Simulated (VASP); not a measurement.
Here is a VASP 6.6.1 calculation.

Contents of INCAR:

```
SYSTEM = Al3GaN4
PREC = Accurate ; ENCUT = 600
EDIFF = 1E-7 ; ISMEAR = 0
SIGMA = 0.01 ; LREAL = .False.
LASPH = .True. ; NELM = 120
ALGO = Normal ; ISIF = 3
LWAVE = .False. ; LCHARG = .False.
GGA = PE ; IBRION = 2
NSW = 80 ; EDIFFG = -0.001
GGA_COMPAT = .False. ; NELMIN = 4
```

The input KPOINTS:

```
regular mesh
0
Gamma
  8 8 4
  0 0 0
```

The input POSCAR:

```
Al3GaN4
1.0
    3.1420120000      0.0000000000      0.0000000000
    0.0000000000      3.1420120000      0.0000000000
    0.0000000000      0.0000000000      8.8599901000
Al Ga N
3 1 4
Direct
    0.5000000000      0.5000000000      0.2541720000
    0.0000000000      0.0000000000      0.5000000000
    0.5000000000      0.5000000000      0.7458280000
    0.0000000000      0.0000000000      0.0000000000
    0.5000000000      0.0000000000      0.1327890000
    0.0000000000      0.5000000000      0.3769740000
    0.5000000000      0.0000000000      0.6230260000
    0.0000000000      0.5000000000      0.8672110000
```

Potentials or basis: VASP PAW PBE potentials, release 64 (Al, Ga_d, N).

Run with:

```console
$ cat potpaw_PBE.64/Al/POTCAR potpaw_PBE.64/Ga_d/POTCAR potpaw_PBE.64/N/POTCAR > POTCAR
$ mpirun -np 1 vasp_std > vasp.out
```

Q: Estimate the relaxed volume.

A: 10.92 Å³/atom.

Q: Predict the relaxed cell.

A: a = 3.140 Å, b = 3.140 Å, c = 8.856 Å, α = 90.00°, β = 90.00°, γ = 90.00°.

Step by step:
```
step  energy change (eV)  largest force (eV/Å)  pressure (GPa)  volume (Å³)
   1              0.0000                0.0252           -0.30        87.47
   2             -0.0001                0.0150            0.26        87.21
   3             -0.0002                0.0086            0.00        87.32
   4             -0.0002                0.0088            0.04        87.31
   5             -0.0002                0.0049           -0.04        87.34
   6             -0.0002                0.0046           -0.02        87.34
   7             -0.0002                0.0028            0.00        87.33
   8             -0.0002                0.0026            0.00        87.33
   9             -0.0002                0.0024            0.01        87.32
  10             -0.0002                0.0024            0.00        87.33
  11             -0.0002                0.0023            0.00        87.32
  12             -0.0002                0.0003            0.00        87.33
```

Timing: the PBE cell relaxation behind this (8 atoms in its input) took 11 min of wall time on one MPI rank of virtual AMD Turin. The host was shared with other jobs.
